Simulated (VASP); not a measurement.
Here is a VASP 6.6.1 calculation.

File INCAR:

```
SYSTEM = Lu
PREC = Accurate
ENCUT = 600
EDIFF = 1E-6
ISMEAR = -1
SIGMA = 0.1
LREAL = .False.
LASPH = .True.
NELM = 120
ALGO = Normal
ISIF = 2
LWAVE = .False.
LCHARG = .True.
GGA = CA
LELF = .True.
LVHAR = .True.
NBANDS = 18
GGA_COMPAT = .False.
```

Contents of KPOINTS:

```
regular mesh
0
Gamma
  17 17 17
  0 0 0
```

Contents of POSCAR:

```
Lu
1.0
    0.0000000000      1.9725895426      1.9725895426
    1.9725895426      0.0000000000      1.9725895426
    1.9725895426      1.9725895426      0.0000000000
Lu
1
Direct
    0.0000000000      0.0000000000      0.0000000000
```

Potentials or basis: VASP PAW PBE potentials, release 64 (Lu).

Command:

```sh
$ cat potpaw_PBE.64/Lu/POTCAR > POTCAR
$ mpirun -np 1 vasp_std > vasp.out
```

**Question.** Estimate the pressure.

**Answer.** 68.4 GPa.

**Question.** What does it give for the band gap on the k mesh?

**Answer.** Zero (an odd number of electrons rules out a gap without spin polarisation).

Caveat: the cell stands under pressure; the PAW data sets were made with another functional, which shifts forces and pressure a little; spin-orbit coupling is left out, which moves the levels of the heavy elements.

Timing: the LDA single point behind this took 42 s of wall time on one MPI rank of Intel Xeon (Emerald Rapids). The host was shared with other jobs, which can slow a run.
